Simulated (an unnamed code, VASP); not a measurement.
Pb: VASP beside the unnamed code

```
Pb
1.0
     0.00000    2.43755    2.43755
     2.43755    0.00000    2.43755
     2.43755    2.43755    0.00000
Pb
1
Direct
  0.00000 0.00000 0.00000
```

Alike in both runs: task single point; functional LDA; k mesh 11 × 11 × 11; occupations fermi-dirac, width 0.6 eV; no spin polarisation.

|  | VASP | unnamed code |
| --- | --- | --- |
| version | VASP 6.6.1 | unnamed code |
| potentials or method | VASP PAW LDA potentials, release 64 (Pb_d), cutoff 520 eV | plane waves (420 eV) with PAW, scalar-relativistic |
| valence electrons in the cell | 14 | 14 |

|  | VASP | unnamed code | unnamed code less VASP |
| --- | --- | --- | --- |
| pressure (GPa) | 1.6 | 1.5 | -0.06 |

LDA's correlation is that of Perdew and Zunger in VASP and of Perdew and Wang (1992) in the unnamed code.

Spin-orbit coupling is off throughout.

Run times:

- unnamed code: 1.1 s of wall time on 2 threads of an Arm Neoverse N1, started by `dft run input.yaml --threads 2 --pin off --max-ram 5120MiB --backend cpu --events-out ev --progress --plain --runs-dir out`.

Each time is that of a single run on a host shared with other jobs, which can slow it. A run may also have computed things that aren't shown. The unnamed code was a development build. These times show the scale of the cost.
